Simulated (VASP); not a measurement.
# BN (Fmm2) in VASP: single point with PBE+D3(BJ)

Aim: the single point of BN with PBE+D3(BJ).

Everything below comes from runs of VASP 6.6.1. Logs are shortened: lines on timing, memory, paths and dates and some standing lists are left out, and cuts for length are marked.

### Step 1. The cell of the first run

It takes space group Fmm2 (No. 42, orthorhombic). Conventional cell: a = 2.508 Å, b = 6.679 Å, c = 4.338 Å, α = 90.00°, β = 90.00°, γ = 90.00°. Within 1.9 Å of B (site symmetry mm2) lie 3 N at 1.45 Å. Within 1.9 Å of N (site symmetry mm2) lie 3 B at 1.45 Å.

### Step 2. Single point, PBE+D3(BJ)

Contents of INCAR:

```
PREC = Accurate
ENCUT = 600
EDIFF = 1E-6
ISMEAR = 0
SIGMA = 0.01
LREAL = F
LASPH = T
NELM = 120
ALGO = Normal
ISIF = 2
LWAVE = F
LCHARG = F
GGA = PE
IVDW = 12
NBANDS = 11
GGA_COMPAT = F
```

Contents of KPOINTS:

```
Automatic mesh
0
Gamma
  12 12 12
```

Contents of POSCAR:

```
BN
1.0
    0.0000000000      3.3394821732      2.1688319118
    1.2538424683      0.0000000000      2.1688319118
    1.2538424683      3.3394821732      0.0000000000
B N
1 1
Direct
    0.0001068737      0.0001068737      0.9998931263
    0.6665931163      0.6665931163      0.3334068837
```

Potentials or basis: VASP PAW PBE potentials, release 64 (B, N).

Started as:

```bash
> cat potpaw_PBE.64/B/POTCAR potpaw_PBE.64/N/POTCAR > POTCAR
> mpirun -np 1 vasp_std > vasp.out
```

OUTCAR:

```text
PREC = Accurate
   ENCUT = 600
   EDIFF = 1E-6
   ISMEAR = 0
   LREAL = F
   LASPH = T
   NELM = 120
   ISIF = 2
   GGA = PE
   IVDW = 12
 IVDW          = 12

 ion  position               nearest neighbor table
   1  0.000  0.000  1.000-   2 1.45   2 1.45   2 1.45
   2  0.667  0.667  0.333-   1 1.45   1 1.45   1 1.45

  LATTYP: Found a face centered orthorhombic cell.
 ALAT       =     2.5076849366
 B/A-ratio  =     1.7297483269
 C/A-ratio  =     2.6633985191

  Lattice vectors:

 A1 = (  -0.0000000000,   3.3394821732,   2.1688319118)
 A2 = (  -1.2538424683,   3.3394821732,   0.0000000000)
 A3 = (  -1.2538424683,   0.0000000000,   2.1688319118)

Analysis of symmetry for initial positions (statically):
=====================================================================
 Subroutine PRICEL returns:
 Original cell was already a primitive cell.

 Routine SETGRP: Setting up the symmetry group for a
 face centered orthorhombic supercell.

 Subroutine GETGRP returns: Found  4 space group operations
 (whereof  4 operations were pure point group operations)
 out of a pool of  8 trial point group operations.

The static configuration has the point symmetry C_2v.

Analysis of symmetry for dynamics (positions and initial velocities):
=====================================================================
 Subroutine PRICEL returns:
 Original cell was already a primitive cell.

 Routine SETGRP: Setting up the symmetry group for a
 face centered orthorhombic supercell.

 Subroutine GETGRP returns: Found  4 space group operations
 (whereof  4 operations were pure point group operations)
 out of a pool of  8 trial point group operations.

The dynamic configuration has the point symmetry C_2v.

 Subroutine INISYM returns: Found  4 space group operations
 (whereof  4 operations are pure point group operations),
 and found     1 'primitive' translations

----------------------------------------------------------------------------------------

                                     Primitive cell

  volume of cell :      18.1626

  direct lattice vectors                    reciprocal lattice vectors
     0.000000000  3.339482173  2.168831912    -0.398774178  0.149723812  0.230538843
     1.253842468  0.000000000  2.168831912     0.398774178 -0.149723812  0.230538843
     1.253842468  3.339482173  0.000000000     0.398774178  0.149723812 -0.230538843

  length of vectors
     3.981955932  2.505185182  3.567108370     0.484341020  0.484341020  0.484341020

  position of ions in fractional coordinates (direct lattice)
     0.000106874  0.000106874  0.999893126
     0.666593116  0.666593116  0.333406884

  ion indices of the primitive-cell ions
   primitive index   ion index
                 1           1
                 2           2

----------------------------------------------------------------------------------------

 KPOINTS: Automatic mesh

Automatic generation of k-mesh.
 Grid dimensions read from file:
 generate k-points for:   12   12   12

 Generating k-lattice:

  Cartesian coordinates                     Fractional coordinates (reciprocal lattice)
    -0.033231182  0.012476984  0.019211570     0.083333333  0.000000000  0.000000000
     0.033231182 -0.012476984  0.019211570     0.000000000  0.083333333 -0.000000000
     0.033231182  0.012476984 -0.019211570     0.000000000 -0.000000000  0.083333333

  Length of vectors
     0.040361752  0.040361752  0.040361752

  Shift w.r.t. Gamma in fractional coordinates (k-lattice)
     0.000000000  0.000000000  0.000000000

 Subroutine IBZKPT returns following result:
 ===========================================

 Found    280 irreducible k-points:

 Following reciprocal coordinates:
            Coordinates               Weight
  0.000000  0.000000  0.000000      1.000000
  0.083333 -0.000000 -0.000000      8.000000
  0.166667 -0.000000  0.000000      8.000000
  0.250000  0.000000  0.000000      8.000000
  0.333333 -0.000000 -0.000000      8.000000
  0.416667 -0.000000 -0.000000      8.000000
[... 16 lines left out ...]
  0.500000  0.166667  0.000000      8.000000
 -0.416667  0.166667 -0.000000      8.000000
 [... further k-points ...]
   k-points           NKPTS =    280   k-points in BZ     NKDIM =    280   number of bands    NBANDS=     11
   number of dos      NEDOS =    301   number of ions     NIONS =      2
   total plane-waves  NPLWV =  17920
   dimension x,y,z NGX =    32 NGY =   20 NGZ =   28
   dimension x,y,z NGXF=    64 NGYF=   40 NGZF=   56
   ions per type =               1   1
   NGX,Y,Z   is equivalent  to a cutoff of  13.36, 13.27, 13.05 a.u.
   NGXF,Y,Z  is equivalent  to a cutoff of  26.72, 26.54, 26.10 a.u.
 SYSTEM =  unknown system
   PREC   = accura    normal or accurate (medium, high low for compatibility)
   ISTART =      0    job   : 0-new  1-cont  2-samecut
   ICHARG =      2    charge: 1-file 2-atom 10-const
   ISPIN  =      1    spin polarized calculation?
   LNONCOLLINEAR =      F non collinear calculations
   LSORBIT =      F    spin-orbit coupling
   LASPH  =      T    aspherical Exc in radial PAW
   ENCUT  =  600.0 eV  44.10 Ry    6.64 a.u.   7.95  5.00  7.12*2*pi/ulx,y,z
   NELM   =    120;   NELMIN=  2; NELMDL= -5     # of ELM steps
   EDIFF  = 0.1E-05   stopping-criterion for ELM
   LREAL  =      F    real-space projection
   EDIFFG = 0.1E-04   stopping-criterion for IOM
   NSW    =      0    number of steps for IOM
   IBRION =     -1    ionic relax: 0-MD 1-quasi-New 2-CG
   NFREE  =      0    steps in history (QN), initial steepest desc. (CG)
   ISIF   =      2    stress and relaxation
   ISYM   =      2    0-nonsym 1-usesym 2-fastsym
   POTIM  = 0.5000    time-step for ionic-motion
   TEBEG  =    0.0;   TEEND  =   0.0 temperature during run
   PSTRESS=    0.0 pullay stress
   NELECT =       8.0000    total number of electrons
   NUPDOWN=      -1.0000    fix difference up-down
   EMIN   =  10.00;   EMAX   =-10.00  energy-range for DOS
   EFERMI =   0.00;   METHOD = LEGACY
   ISMEAR =     0;   SIGMA  =   0.01  broadening in eV -4-tet -1-fermi 0-gaus
   EFERMI_NEDOS =   21; number of points for ismear=-14 and -15
   IALGO  =     38    algorithm
   IMIX   =      4    mixing-type and parameters
     AMIX     =   0.40;   BMIX     =  1.00
     AMIX_MAG =   1.60;   BMIX_MAG =  1.00
  volume/ion in A,a.u.               =       9.08        61.28
  Fermi-wavevector in a.u.,A,eV,Ry     =   1.245601  2.353844 21.109725  1.551521
  Thomas-Fermi vector in A             =   2.379816
   LORBIT       =      0    0 simple, 1 ext, 2 COOP (PROOUT), +10 PAW based schemes
   GGA     = PE    functional components
   LHFCALC =     F    Hartree Fock is set to
   AEXX    =    0.0000 exact exchange contribution
   IVDW    =    12    specifies the selected vdW correction
   LEPSILON=     F    determine dielectric tensor
   LRPA    =     F    only Hartree local field effects (RPA)
 non-spin polarized calculation
 Gauss-broadening in eV      SIGMA  =   0.01
  energy-cutoff  :      600.00
  volume of cell :       18.16
 maximum number of plane-waves:       626
   NGX = 15   NGY =  9   NGZ = 15

 number of electron       8.0000000 magnetization

 Free energy of the ion-electron system (eV)
  ---------------------------------------------------
  ext. energy  EPLUGINS =         0.00000000
  ---------------------------------------------------
  free energy    TOTEN  =       -17.57896152 eV

  energy without entropy =      -17.57896152  energy(sigma->0) =      -17.57896152

 E-fermi :   2.4714     XC(G=0): -10.0340

 val. band max:        2.3370588757   @ k =   0.5000  -0.3333   0.1667
 cond. band min:       5.9894142543   @ k =   0.0000   0.5000   0.5000
 fundamental gap:      3.6523553786
 Fermi energy:         2.4714325776

 k-point     1 :       0.0000    0.0000    0.0000
  band No.  band energies     occupation
      1     -15.5646      2.00000
      2      -1.9030      2.00000
      3       0.9009      2.00000
      4       0.9046      2.00000
      5       7.4208      0.00000
      6      13.7808      0.00000
      7      13.8781      0.00000
      8      15.3406      0.00000
      9      16.8874      0.00000
     10      27.8949      0.00000
     11      30.1445      0.00000

 k-point     2 :       0.0833   -0.0000   -0.0000
  band No.  band energies     occupation
      1     -15.4247      2.00000
      2      -1.7815      2.00000
      3       0.3414      2.00000
      4       0.6441      2.00000
      5       7.7476      0.00000
      6      13.7741      0.00000
      7      14.3988      0.00000
      8      14.8393      0.00000
      9      17.3373      0.00000
     10      27.7744      0.00000
     11      28.3025      0.00000

 k-point     3 :       0.1667   -0.0000    0.0000
  band No.  band energies     occupation
      1     -15.0130      2.00000
      2      -1.4306      2.00000
      3      -1.0493      2.00000
      4       0.0167      2.00000
      5       8.5977      0.00000
      6      13.4811      0.00000
      7      13.6531      0.00000
      8      16.0016      0.00000
      9      18.4421      0.00000
     10      24.9085      0.00000
     11      28.6250      0.00000
[... 267 lines left out ...]
 k-point    23 :       0.5000    0.1667    0.0000
  band No.  band energies     occupation
      1     -12.4667      2.00000
      2      -5.8242      2.00000
      3      -3.0863      2.00000
      4       1.3964      2.00000
      5       7.6530      0.00000
      6      13.2848      0.00000
      7      15.4462      0.00000
      8      17.8039      0.00000
      9      20.3305      0.00000
     10      23.8204      0.00000
     11      25.3666      0.00000

 k-point    24 :      -0.4167    0.1667   -0.0000
  band No.  band energies     occupation
      1     -12.1055      2.00000
      2      -6.3355      2.00000
      3      -3.2510      2.00000
      4       1.6733      2.00000
      5       7.0278      0.00000
      6      13.8053      0.00000
      7      15.8518      0.00000
      8      17.7793      0.00000
      9      21.0725      0.00000
     10      23.1322      0.00000
     11      25.0504      0.00000

 [... further k-points ...]

------------------------ aborting loop because EDIFF is reached ----------------------------------------

 Edisp (eV)   -0.27996

 E8    (eV) :    -0.0820

  FORCE on cell =-STRESS in cart. coord.  units (eV):
  Direction    XX          YY          ZZ          XY          YZ          ZX
  --------------------------------------------------------------------------------------
  -------------------------------------------------------------------------------------
  Total      -0.00205    -0.02995    -0.00223     0.00000     0.00000     0.00000
  in kB      -0.18076    -2.64166    -0.19662     0.00000     0.00000     0.00000
  external pressure =       -1.01 kB  Pullay stress =        0.00 kB

 VOLUME and BASIS-vectors are now :
 -----------------------------------------------------------------------------
  energy-cutoff  :      600.00
  volume of cell :       18.16
      direct lattice vectors                 reciprocal lattice vectors
     0.000000000  3.339482173  2.168831912    -0.398774178  0.149723812  0.230538843
     1.253842468  0.000000000  2.168831912     0.398774178 -0.149723812  0.230538843
     1.253842468  3.339482173  0.000000000     0.398774178  0.149723812 -0.230538843

 POSITION                                       TOTAL-FORCE (eV/Angst)
 -----------------------------------------------------------------------------------
      1.25384      3.33948      0.00046         0.000000      0.000000      0.000127
      1.25384      3.33948      2.89146         0.000000      0.000000     -0.000127
 -----------------------------------------------------------------------------------
    total drift:                                0.000002      0.000009     -0.000054

  FREE ENERGIE OF THE ION-ELECTRON SYSTEM (eV)
  ---------------------------------------------------
  free  energy   TOTEN  =       -17.8589219438 eV

  energy  without entropy=      -17.8589219438  energy(sigma->0) =      -17.85892194
```

It took 86 s on 1 thread of Intel Xeon 8259CL, shared host; peak memory 0.21 GiB.

What came out:

```yaml
Free_energy: -17.8589 eV
Pressure: -0.1 GPa
Band_gap_on_the_k_mesh: 3.65 eV (least direct gap 4.53 eV)
Dispersion_energy_per_atom: -0.140 eV
```

A k mesh can miss the band edges.
